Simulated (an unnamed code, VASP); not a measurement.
CsGe3Cl in VASP and in the unnamed code

The input INCAR:

```
SYSTEM = CsGe3Cl
PREC = Accurate ; ENCUT = 520
EDIFF = 1E-6 ; ISMEAR = 0
SIGMA = 0.1 ; LREAL = .FALSE.
LASPH = .TRUE. ; NELM = 100
ALGO = Normal ; ISIF = 2
LWAVE = .FALSE. ; LCHARG = .TRUE.
GGA = PE ; LELF = .TRUE.
LVHAR = .TRUE. ; NBANDS = 37
```

Contents of KPOINTS:

```
Automatic mesh
0
G
  4 4 4
  0 0 0
```

File POSCAR:

```
CsGe3Cl
1.0
    5.0697945000      0.0000000000      0.0000000000
    0.0000000000      5.0697945000      0.0000000000
    0.0000000000      0.0000000000      5.0697945000
Cs Ge Cl
1 3 1
Direct
    0.0000000000      0.0000000000      0.0000000000
    0.0000000000      0.5000000000      0.5000000000
    0.5000000000      0.0000000000      0.5000000000
    0.5000000000      0.5000000000      0.0000000000
    0.5000000000      0.5000000000      0.5000000000
```

Input for the unnamed code:

```yaml
crystal:
  lattice:
    - [5.0697945, 0.0, 0.0]
    - [0.0, 5.0697945, 0.0]
    - [0.0, 0.0, 5.0697945]
  atoms:
    - { symbol: Cs, position: [0.0, 0.0, 0.0] }
    - { symbol: Ge, position: [0.0, 0.5, 0.5] }
    - { symbol: Ge, position: [0.5, 0.0, 0.5] }
    - { symbol: Ge, position: [0.5, 0.5, 0.0] }
    - { symbol: Cl, position: [0.5, 0.5, 0.5] }
basis:
  ecutwfc: 420
kpoints:
  mp_grid: { grid: [4, 4, 4] }
hamiltonian:
  xc: pbe
scf:
  occupations: { method: gaussian, width: 0.1 }
  lower_state_search: "off"
output:
  forces: true
  stress: true
  eigenvalues: true
```

Change from the starting cell: species swapped into the ScRu3C type (Pm-3m, No. 221).

Alike in both runs: task single point; functional PBE; k mesh 4 × 4 × 4; occupations gaussian, width 0.1 eV; no spin polarisation.

|  | VASP | unnamed code |
| --- | --- | --- |
| version | VASP 6.6.1 | unnamed code |
| potentials or method | VASP PAW PBE potentials, release 64 (Cs_sv, Ge_d, Cl) | scalar-relativistic, plane waves, PAW |
| plane-wave cutoff (eV) | 520 | 420 |
| valence electrons in the cell | 58 | 58 |

The unnamed code gave:

```
gap on the k mesh at the Fermi level (eV) : none
pressure (GPa)                            : 5.6
```

Question: What did VASP give for the same quantities?

Answer: gap on the k mesh at the Fermi level (eV): none; pressure (GPa): 5.7.

A gap of «none» marks a metal or a gap that the smearing closes. With one functional, cell and mesh, what is left measures potentials, basis and numerics.

Neither program's run includes spin-orbit coupling.

How long it took:

- unnamed code: 1.6 s of wall time on 1 thread of an AMD EPYC 9R14 (Zen 4), started by `dft run input.yaml --threads 1 --pin off --max-ram 2560MiB --backend cpu --events-out ev --progress --plain --runs-dir out`.

Each time is that of a single run on a host shared with other jobs, which can slow it. A run may also have computed things that aren't shown. The unnamed code was a development build. These times show the scale of the cost.
